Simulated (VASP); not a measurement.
Write the native input for VASP 6.6.1 that does the following.

```yaml
Task: single point
Functional: PBE
Potentials_or_basis: VASP PAW PBE potentials, release 64 (Rb_sv, Zr_sv, Si)
Cutoff: 500 eV
k_mesh: 5 × 5 × 2
Occupations: gaussian, width 0.2 eV
Spin: no spin polarisation
Dipole_correction: no
Further_INCAR_settings: ALGO = Normal; EDIFF = 1e-06; NBANDS = 32
```

The structure of RbZr2Si3 lies in POSCAR:

```
RbZr2Si3
1.0
    4.6385526007      0.0000000032      0.0000000000
   -2.3192763032      4.0171043874      0.0000000000
    0.0000000000      0.0000000000     10.1208395088
Rb Zr Si
1 2 3
Direct
    0.6666666667      0.3333333333      0.0000000000
    0.3333333333      0.6666666667      0.3663508539
    0.3333333333      0.6666666667      0.6336491461
    0.3333333333      0.6666666667      0.1171631454
    0.3333333333      0.6666666667      0.8828368546
    0.6666666667      0.3333333333      0.5000000000
```

The cell was generated, and may not be a known phase.

One way to write it, as run:

INCAR

```
SYSTEM = RbZr2Si3
PREC = Accurate
ENCUT = 500
EDIFF = 1E-6
ISMEAR = 0
SIGMA = 0.2
LREAL = .False.
LASPH = .True.
NELM = 120
ALGO = Normal
ISIF = 2
LWAVE = .False.
LCHARG = .False.
GGA = PE
NBANDS = 32
GGA_COMPAT = .False.
```

KPOINTS

```
Automatic mesh
0
Gamma
  5 5 2
  0 0 0
```

Potentials or basis: VASP PAW PBE potentials, release 64 (Rb_sv, Zr_sv, Si).

Run with:

```console
$ cat potpaw_PBE.64/Rb_sv/POTCAR potpaw_PBE.64/Zr_sv/POTCAR potpaw_PBE.64/Si/POTCAR > POTCAR
$ mpirun -np 1 vasp_std > vasp.out
```

It gave:

The pressure is 0.2 GPa and the largest force is 0.049 eV/Å. The band gap on the k mesh is zero (an odd number of electrons rules out a gap without spin polarisation).

Caveat: an odd number of electrons without spin polarisation forces a metal; a magnetic or distorted state may lie lower.

It took 68 s on 1 thread of Intel Xeon 8481C, with other jobs on the host, peak memory 0.33 GiB.
